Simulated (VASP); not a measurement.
# Mg26ScO27 (a cell with a defect) in VASP: electric field gradients with PBE

Aim: the electric field gradients of Mg26ScO27 (a cell with a defect) with PBE.

Program: VASP 6.6.1. These are calculated values, not measurements. Logs are shortened: lines on timing, memory, paths and dates and some standing lists are left out, and cuts for length are marked.

### Step 1. The cell of the first run

The cell holds a defect, 54 atoms: a = 8.946 Å, b = 8.946 Å, c = 8.946 Å, α = 60.00°, β = 60.00°, γ = 60.00°.

### Step 2. Electric field gradients, PBE

INCAR

```
SYSTEM = Mg26ScO27
  PREC = Accurate
  ENCUT = 520
  EDIFF = 1E-8
  ISMEAR = -1
  SIGMA = 0.01
  LREAL = Auto
  LASPH = .TRUE.
  NELM = 100
  ALGO = Normal
  ISIF = 2
  LWAVE = .FALSE.
  LCHARG = .FALSE.
  GGA = PE
  LEFG = .TRUE.
  NELECT = 224.0
  NBANDS = 146
```

KPOINTS

```
regular mesh
0
G
  3 3 3
  0 0 0
```

POSCAR

```
Mg26ScO27
1.0
    0.0000000000      6.3255000000      6.3255000000
    6.3255000000      0.0000000000      6.3255000000
    6.3255000000      6.3255000000      0.0000000000
Sc Mg O
1 26 27
Direct
    0.0000000000      0.0000000000      0.0000000000
    0.0000000000      0.0000000000      0.3333333333
    0.0000000000      0.0000000000      0.6666666667
    0.0000000000      0.3333333333      0.0000000000
    0.0000000000      0.3333333333      0.3333333333
    0.0000000000      0.3333333333      0.6666666667
    0.0000000000      0.6666666667      0.0000000000
    0.0000000000      0.6666666667      0.3333333333
    0.0000000000      0.6666666667      0.6666666667
    0.3333333333      0.0000000000      0.0000000000
    0.3333333333      0.0000000000      0.3333333333
    0.3333333333      0.0000000000      0.6666666667
    0.3333333333      0.3333333333      0.0000000000
    0.3333333333      0.3333333333      0.3333333333
    0.3333333333      0.3333333333      0.6666666667
    0.3333333333      0.6666666667      0.0000000000
    0.3333333333      0.6666666667      0.3333333333
    0.3333333333      0.6666666667      0.6666666667
    0.6666666667      0.0000000000      0.0000000000
    0.6666666667      0.0000000000      0.3333333333
    0.6666666667      0.0000000000      0.6666666667
    0.6666666667      0.3333333333      0.0000000000
    0.6666666667      0.3333333333      0.3333333333
    0.6666666667      0.3333333333      0.6666666667
    0.6666666667      0.6666666667      0.0000000000
    0.6666666667      0.6666666667      0.3333333333
    0.6666666667      0.6666666667      0.6666666667
    0.1666666667      0.1666666667      0.1666666667
    0.1666666667      0.1666666667      0.5000000000
    0.1666666667      0.1666666667      0.8333333333
    0.1666666667      0.5000000000      0.1666666667
    0.1666666667      0.5000000000      0.5000000000
    0.1666666667      0.5000000000      0.8333333333
    0.1666666667      0.8333333333      0.1666666667
    0.1666666667      0.8333333333      0.5000000000
    0.1666666667      0.8333333333      0.8333333333
    0.5000000000      0.1666666667      0.1666666667
    0.5000000000      0.1666666667      0.5000000000
    0.5000000000      0.1666666667      0.8333333333
    0.5000000000      0.5000000000      0.1666666667
    0.5000000000      0.5000000000      0.5000000000
    0.5000000000      0.5000000000      0.8333333333
    0.5000000000      0.8333333333      0.1666666667
    0.5000000000      0.8333333333      0.5000000000
    0.5000000000      0.8333333333      0.8333333333
    0.8333333333      0.1666666667      0.1666666667
    0.8333333333      0.1666666667      0.5000000000
    0.8333333333      0.1666666667      0.8333333333
    0.8333333333      0.5000000000      0.1666666667
    0.8333333333      0.5000000000      0.5000000000
    0.8333333333      0.5000000000      0.8333333333
    0.8333333333      0.8333333333      0.1666666667
    0.8333333333      0.8333333333      0.5000000000
    0.8333333333      0.8333333333      0.8333333333
```

Potentials or basis: VASP PAW PBE potentials, release 64 (Sc_sv, Mg, O).

Run with:

```
> cat potpaw_PBE.64/Sc_sv/POTCAR potpaw_PBE.64/Mg/POTCAR potpaw_PBE.64/O/POTCAR > POTCAR
> mpirun -np 1 vasp_std > vasp.out
```

OUTCAR:

```text
SYSTEM = Mg26ScO27
   PREC = Accurate
   ENCUT = 520
   EDIFF = 1E-8
   ISMEAR = -1
   LREAL = Auto
   LASPH = .TRUE.
   NELM = 100
   ISIF = 2
   GGA = PE
   NELECT = 224.0

 ion  position               nearest neighbor table
   1  0.000  0.000  0.000-  30 2.11  34 2.11  36 2.11  46 2.11  48 2.11  52 2.11  10 2.98  12 2.98
                            16 2.98  19 2.98  20 2.98  22 2.98   2 2.98   3 2.98   4 2.98   6 2.98
   2  0.000  0.000  0.333-  34 2.11  46 2.11  35 2.11  28 2.11  47 2.11  53 2.11  17 2.98  20 2.98
                            23 2.98   1 2.98   4 2.98   5 2.98   8 2.98  10 2.98  11 2.98  21 2.98
   3  0.000  0.000  0.667-  36 2.11  48 2.11  29 2.11  47 2.11  35 2.11  54 2.11  19 2.98  21 2.98
                            24 2.98   1 2.98   6 2.98   7 2.98   9 2.98  12 2.98  18 2.98  11 2.98
   4  0.000  0.333  0.000-  30 2.11  46 2.11  33 2.11  28 2.11  49 2.11  51 2.11  15 2.98  22 2.98
                            23 2.98   1 2.98   2 2.98   5 2.98   6 2.98  10 2.98  13 2.98   9 2.98
   5  0.000  0.333  0.333-  28 2.11  47 2.11  49 2.11  29 2.11  31 2.11  50 2.11   2 2.98   4 2.98
                            11 2.98  13 2.98  14 2.98  23 2.98  24 2.98  26 2.98   3 2.98   7 2.98
   6  0.000  0.333  0.667-  29 2.11  30 2.11  48 2.11  51 2.11  50 2.11  32 2.11  24 2.98   1 2.98
                             3 2.98   4 2.98  12 2.98  15 2.98  22 2.98  14 2.98  27 2.98   5 2.98
   7  0.000  0.667  0.000-  36 2.11  52 2.11  31 2.11  49 2.11  33 2.11  54 2.11  19 2.98  25 2.98
                            26 2.98   1 2.98   3 2.98   8 2.98   9 2.98  16 2.98  18 2.98  13 2.98
   8  0.000  0.667  0.333-  31 2.11  34 2.11  52 2.11  53 2.11  32 2.11  50 2.11  26 2.98   1 2.98
                             2 2.98   7 2.98  16 2.98  17 2.98  20 2.98  14 2.98  27 2.98   6 2.98
   9  0.000  0.667  0.667-  54 2.11  35 2.11  33 2.11  51 2.11  53 2.11  32 2.11   3 2.98   7 2.98
[... 62 lines left out ...]
  53  0.833  0.833  0.500-  27 2.11  20 2.11   8 2.11   2 2.11  21 2.11   9 2.11
  54  0.833  0.833  0.833-   9 2.11  21 2.11  25 2.11  19 2.11   7 2.11   3 2.11

  LATTYP: Found a face centered cubic cell.
 ALAT       =    12.6510000000

  Lattice vectors:

 A1 = (   0.0000000000,   6.3255000000,   6.3255000000)
 A2 = (   6.3255000000,   0.0000000000,   6.3255000000)
 A3 = (   6.3255000000,   6.3255000000,   0.0000000000)

Analysis of symmetry for initial positions (statically):
=====================================================================
 Subroutine PRICEL returns:
 Original cell was already a primitive cell.

 Routine SETGRP: Setting up the symmetry group for a
 face centered cubic supercell.

 Subroutine GETGRP returns: Found 48 space group operations
 (whereof 48 operations were pure point group operations)
 out of a pool of 48 trial point group operations.

The static configuration has the point symmetry O_h .

Analysis of symmetry for dynamics (positions and initial velocities):
=====================================================================
 Subroutine PRICEL returns:
 Original cell was already a primitive cell.

 Routine SETGRP: Setting up the symmetry group for a
 face centered cubic supercell.

 Subroutine GETGRP returns: Found 48 space group operations
 (whereof 48 operations were pure point group operations)
 out of a pool of 48 trial point group operations.

The dynamic configuration has the point symmetry O_h .

 Subroutine INISYM returns: Found 48 space group operations
 (whereof 48 operations are pure point group operations),
 and found     1 'primitive' translations

----------------------------------------------------------------------------------------

                                     Primitive cell

  volume of cell :     506.1912

  direct lattice vectors                    reciprocal lattice vectors
     0.000000000  6.325500000  6.325500000    -0.079045135  0.079045135  0.079045135
     6.325500000  0.000000000  6.325500000     0.079045135 -0.079045135  0.079045135
     6.325500000  6.325500000  0.000000000     0.079045135  0.079045135 -0.079045135

  length of vectors
     8.945607889  8.945607889  8.945607889     0.136910190  0.136910190  0.136910190

  position of ions in fractional coordinates (direct lattice)
     0.000000000  0.000000000  0.000000000
     0.000000000  0.000000000  0.333333333
     0.000000000  0.000000000  0.666666667
[... 179 lines left out ...]
     AMIX_MAG =   1.60;   BMIX_MAG =  1.00
  volume/ion in A,a.u.               =       9.37        63.26
  Fermi-wavevector in a.u.,A,eV,Ry     =   1.247535  2.357499 21.175331  1.556343
  Thomas-Fermi vector in A             =   2.381662
   LORBIT       =      0    0 simple, 1 ext, 2 COOP (PROOUT), +10 PAW based schemes
   GGA     = PE    functional components
   LHFCALC =     F    Hartree Fock is set to
   AEXX    =    0.0000 exact exchange contribution
   IVDW    =     0    specifies the selected vdW correction
   LEPSILON=     F    determine dielectric tensor
   LRPA    =     F    only Hartree local field effects (RPA)
 non-spin polarized calculation
  energy-cutoff  :      520.00
  volume of cell :      506.19
 maximum number of plane-waves:     13666
 NGX is ok and might be reduce to    70

 number of electron     223.9999999 magnetization

 Free energy of the ion-electron system (eV)
  ---------------------------------------------------
  ext. energy  EPLUGINS =         0.00000000
  ---------------------------------------------------
  free energy    TOTEN  =      -333.01088454 eV

  energy without entropy =     -333.01088454  energy(sigma->0) =     -333.01088454

 E-fermi :   3.5468     XC(G=0): -11.1028

 val. band max:        3.3288821267   @ k =   0.0000   0.0000   0.0000
 cond. band min:       7.8365800285   @ k =   0.3333   0.3333   0.0000
 fundamental gap:      4.5076979018
 Fermi energy:         3.5467951309

 k-point     1 :       0.0000    0.0000    0.0000
  band No.  band energies     occupation
      1     -44.2975      2.00000
      2     -23.1064      2.00000
      3     -23.1064      2.00000
      4     -23.1064      2.00000
      5     -14.1896      2.00000
      6     -13.5220      2.00000
[... 497 lines left out ...]
    123      11.7343      0.00000
    124      11.8176      0.00000
 [bands above 124 left out]

------------------------ aborting loop because EDIFF is reached ----------------------------------------

  FORCE on cell =-STRESS in cart. coord.  units (eV):
  Direction    XX          YY          ZZ          XY          YZ          ZX
  --------------------------------------------------------------------------------------
  -------------------------------------------------------------------------------------
  Total        7.0013826      7.0013826      7.0013826      0.0000000      0.0000000     -0.0000000
  in kB       22.1605135     22.1605135     22.1605135      0.0000000      0.0000000     -0.0000000
  external PRESSURE =      22.1605135 kB  Pullay stress =       0.0000000 kB

 VOLUME and BASIS-vectors are now :
 -----------------------------------------------------------------------------
  energy-cutoff  :      520.00
  volume of cell :      506.19
      direct lattice vectors                 reciprocal lattice vectors
     0.000000000  6.325500000  6.325500000    -0.079045135  0.079045135  0.079045135
     6.325500000  0.000000000  6.325500000     0.079045135 -0.079045135  0.079045135
     6.325500000  6.325500000  0.000000000     0.079045135  0.079045135 -0.079045135

 POSITION                                       TOTAL-FORCE (eV/Angst)
 -----------------------------------------------------------------------------------
      0.00000      0.00000      0.00000         0.000000      0.000000     -0.000000
      2.10850      2.10850      0.00000         0.620786      0.620786     -0.000000
      4.21700      4.21700      0.00000        -0.620786     -0.620786     -0.000000
      2.10850      0.00000      2.10850         0.620786      0.000000      0.620786
      4.21700      2.10850      2.10850         0.036327     -0.036327     -0.036327
      6.32550      4.21700      2.10850         0.000000     -0.620786      0.620786
[... 46 lines left out ...]
      8.43400      8.43400     10.54250        -0.191771     -0.191771      0.191771
     10.54250     10.54250     10.54250         0.191771      0.191771      0.191771
 -----------------------------------------------------------------------------------
    total drift:                               -0.000000     -0.000000      0.000000

  FREE ENERGIE OF THE ION-ELECTRON SYSTEM (eV)
  ---------------------------------------------------
  free  energy   TOTEN  =      -333.0108845354 eV

  energy  without entropy=     -333.0108845354  energy(sigma->0) =     -333.01088454

 Electric field gradients (V/A^2)
---------------------------------------------------------------------
 ion       V_xx      V_yy      V_zz      V_xy      V_xz      V_yz
---------------------------------------------------------------------
   1      -0.000     0.000    -0.000     0.000     0.000     0.000
   2       0.761     0.761    -1.523    -0.250     0.000     0.000
   3       0.761     0.761    -1.523    -0.250     0.000     0.000
   4       0.761    -1.523     0.761     0.000    -0.250     0.000
   5      -0.000     0.000     0.000    -0.076    -0.076     0.076
   6      -1.523     0.761     0.761     0.000     0.000     0.250
[... 46 lines left out ...]
  53      -0.001    -0.001     0.001     2.396    -2.397    -2.397
  54       0.000     0.000     0.000     2.395     2.395     2.395
---------------------------------------------------------------------

 Electric field gradients after diagonalization (V/A^2)
 (convention: |V_zz| > |V_xx| > |V_yy|)
----------------------------------------------------------------------
 ion       V_xx      V_yy      V_zz     asymmetry (V_yy - V_xx)/ V_zz
----------------------------------------------------------------------
   1      -0.000    -0.000     0.001       0.000
   2       1.012     0.511    -1.523       0.329
   3       1.012     0.511    -1.523       0.329
   4       1.012     0.511    -1.523       0.329
   5      -0.076    -0.076     0.153       0.000
   6       1.011     0.511    -1.523       0.329
[... 46 lines left out ...]
  53      -2.397    -2.396     4.794       0.000
  54      -2.395    -2.395     4.790       0.000
----------------------------------------------------------------------

           NMR quadrupolar parameters

 Cq : quadrupolar parameter    Cq=e*Q*V_zz/h
 eta: asymmetry parameters     (V_yy - V_xx)/ V_zz
 Q  : nuclear electric quadrupole moment in mb (millibarn)
----------------------------------------------------------------------
 ion       Cq(MHz)       eta       Q (mb)
----------------------------------------------------------------------
   1       0.000       0.000       1.000
   2      -0.004       0.329       1.000
   3      -0.004       0.329       1.000
   4      -0.004       0.329       1.000
   5       0.000       0.000       1.000
   6      -0.004       0.329       1.000
[... 46 lines left out ...]
  53       0.012       0.000       1.000
  54       0.012       0.000       1.000
----------------------------------------------------------------------
```

It took 21 min on 1 thread of Intel Xeon (Emerald Rapids), shared host; peak memory 0.81 GiB.

What came out:

* Free energy: -333.0109 eV
* Largest force: 0.878 eV/Å
* Largest electric field gradient by atom: Sc +0.0; Mg -1.5, +0.2, +1.7 (each value once); O +4.8, -4.7, +5.5, -0.0 (each value once) V/Å²

Forces in eV/Å, atoms in the order of the input:
```
Sc   0.000  0.000  0.000
Mg   0.621  0.621  0.000
Mg  -0.621 -0.621  0.000
Mg   0.621  0.000  0.621
Mg   0.036 -0.036 -0.036
Mg   0.000 -0.621  0.621
Mg  -0.621  0.000 -0.621
Mg   0.000  0.621 -0.621
Mg  -0.036  0.036  0.036
Mg   0.000  0.621  0.621
Mg  -0.036  0.036 -0.036
Mg  -0.621  0.000  0.621
Mg  -0.036 -0.036  0.036
Mg   0.036  0.036  0.036
Mg   0.000  0.000  0.498
Mg  -0.621  0.621  0.000
Mg   0.000  0.498  0.000
Mg  -0.498  0.000  0.000
Mg   0.000 -0.621 -0.621
Mg   0.621  0.000 -0.621
Mg   0.036 -0.036  0.036
Mg   0.621 -0.621  0.000
Mg   0.498  0.000  0.000
Mg   0.000 -0.498  0.000
Mg   0.036  0.036 -0.036
Mg   0.000  0.000 -0.498
Mg  -0.036 -0.036 -0.036
O   -0.192 -0.192 -0.192
O    0.192  0.192 -0.192
O    0.000  0.000 -0.389
O    0.192 -0.192  0.192
O    0.000 -0.045 -0.045
O    0.045  0.000 -0.045
O    0.000 -0.389  0.000
O    0.045 -0.045  0.000
O    0.389  0.000  0.000
O   -0.192  0.192  0.192
O   -0.045  0.000 -0.045
O    0.000  0.045 -0.045
O   -0.045 -0.045  0.000
O    0.000  0.000  0.000
O    0.045  0.045  0.000
O    0.000 -0.045  0.045
O    0.045  0.000  0.045
O    0.192 -0.192 -0.192
O   -0.389  0.000  0.000
O   -0.045  0.045  0.000
O    0.000  0.389  0.000
O   -0.045  0.000  0.045
O    0.000  0.045  0.045
O   -0.192  0.192 -0.192
O    0.000  0.000  0.389
O   -0.192 -0.192  0.192
O    0.192  0.192  0.192
```

Electric field gradients, principal values (V/Å²):
| atom | least | middle | greatest (by size) |
| --- | --- | --- | --- |
| 1 Sc | 0.000 | 0.000 | 0.001 |
| 2 Mg | 0.511 | 1.012 | -1.523 |
| 3 Mg | 0.511 | 1.012 | -1.523 |
| 4 Mg | 0.511 | 1.012 | -1.523 |
| 5 Mg | -0.076 | -0.076 | 0.153 |
| 6 Mg | 0.511 | 1.011 | -1.523 |
| 7 Mg | 0.511 | 1.012 | -1.523 |
| 8 Mg | 0.511 | 1.011 | -1.523 |
| 9 Mg | -0.076 | -0.076 | 0.153 |
| 10 Mg | 0.511 | 1.012 | -1.523 |
| 11 Mg | -0.076 | -0.076 | 0.153 |
| 12 Mg | 0.511 | 1.011 | -1.523 |
| 13 Mg | -0.076 | -0.076 | 0.153 |
| 14 Mg | -0.076 | -0.076 | 0.153 |
| 15 Mg | -0.866 | -0.866 | 1.732 |
| 16 Mg | 0.511 | 1.011 | -1.523 |
| 17 Mg | -0.866 | -0.866 | 1.732 |
| 18 Mg | -0.866 | -0.866 | 1.732 |
| 19 Mg | 0.511 | 1.012 | -1.523 |
| 20 Mg | 0.511 | 1.011 | -1.523 |
| 21 Mg | -0.076 | -0.076 | 0.153 |
| 22 Mg | 0.511 | 1.011 | -1.523 |
| 23 Mg | -0.866 | -0.866 | 1.732 |
| 24 Mg | -0.866 | -0.866 | 1.732 |
| 25 Mg | -0.076 | -0.076 | 0.153 |
| 26 Mg | -0.866 | -0.866 | 1.732 |
| 27 Mg | -0.076 | -0.076 | 0.153 |
| 28 O | -2.395 | -2.395 | 4.790 |
| 29 O | -2.396 | -2.397 | 4.794 |
| 30 O | 2.369 | 2.371 | -4.740 |
| 31 O | -2.396 | -2.397 | 4.794 |
| 32 O | -2.336 | -3.170 | 5.506 |
| 33 O | -2.333 | -3.168 | 5.502 |
| 34 O | 2.369 | 2.371 | -4.740 |
| 35 O | -2.333 | -3.168 | 5.502 |
| 36 O | 2.369 | 2.371 | -4.740 |
| 37 O | -2.396 | -2.397 | 4.794 |
| 38 O | -2.336 | -3.170 | 5.506 |
| 39 O | -2.333 | -3.168 | 5.502 |
| 40 O | -2.336 | -3.170 | 5.506 |
| 41 O | 0.003 | 0.003 | -0.006 |
| 42 O | -2.336 | -3.170 | 5.506 |
| 43 O | -2.333 | -3.168 | 5.502 |
| 44 O | -2.336 | -3.170 | 5.506 |
| 45 O | -2.396 | -2.397 | 4.794 |
| 46 O | 2.369 | 2.371 | -4.740 |
| 47 O | -2.333 | -3.168 | 5.502 |
| 48 O | 2.369 | 2.371 | -4.740 |
| 49 O | -2.333 | -3.168 | 5.502 |
| 50 O | -2.336 | -3.170 | 5.506 |
| 51 O | -2.396 | -2.397 | 4.794 |
| 52 O | 2.369 | 2.371 | -4.740 |
| 53 O | -2.396 | -2.397 | 4.794 |
| 54 O | -2.395 | -2.395 | 4.790 |

Caveat: the cell carries a net charge on a neutralising background, which shifts energy and pressure; the cell is charged against a uniform background, so pressure and absolute levels hang on convention; without QUAD_EFG the Cq values of the log hold for a quadrupole moment of 1 mb, not for the nuclei.
